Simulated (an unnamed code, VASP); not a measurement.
# FeO in VASP and in the unnamed code

```
Fe O
1.0
     2.61247    0.00000    0.00000
     0.00000    2.61247    0.00000
     0.00000    0.00000    2.61247
Fe O
1 1
Direct
  0.00000 0.00000 0.00000
  0.50000 0.50000 0.50000
```

Alike in both runs: task single point; functional PBE; k mesh 10 × 10 × 10; occupations fermi-dirac, width 0.05 eV; collinear spin.

|  | VASP | unnamed code |
| --- | --- | --- |
| version | VASP 6.6.1 | unnamed code |
| potentials or method | VASP PAW PBE potentials, release 64 (Fe_sv, O) | unnamed-code PAW |
| plane-wave cutoff (eV) | 700 | 420 |
| valence electrons in the cell | 22 | 22 |

|  | VASP | unnamed code | unnamed code less VASP |
| --- | --- | --- | --- |
| gap on the k mesh at the Fermi level (eV) | none | none | - |
| pressure (GPa) | 8.0 | 9.3 | +1.28 |
| net moment per atom (μB) | 2.00 | 2.00 | 0.000 |
| size of the moment on the site where the two differ most (μB) | 0.37 | 0.40 | +0.034 |

Site moments also hang on the region over which each program counts them. A gap of «none» marks a metal or a gap that the smearing closes.

How long it took:

- unnamed code: 2.2 s of wall time on 2 threads of an Arm Neoverse V1, started by `dft run input.yaml --threads 2 --pin off --max-ram 5632MiB --backend cpu --events-out ev --progress --plain --runs-dir out`.

Each time is that of a single run on a host shared with other jobs, which can slow it. A time includes anything else that the run computed. The unnamed code was a development build.
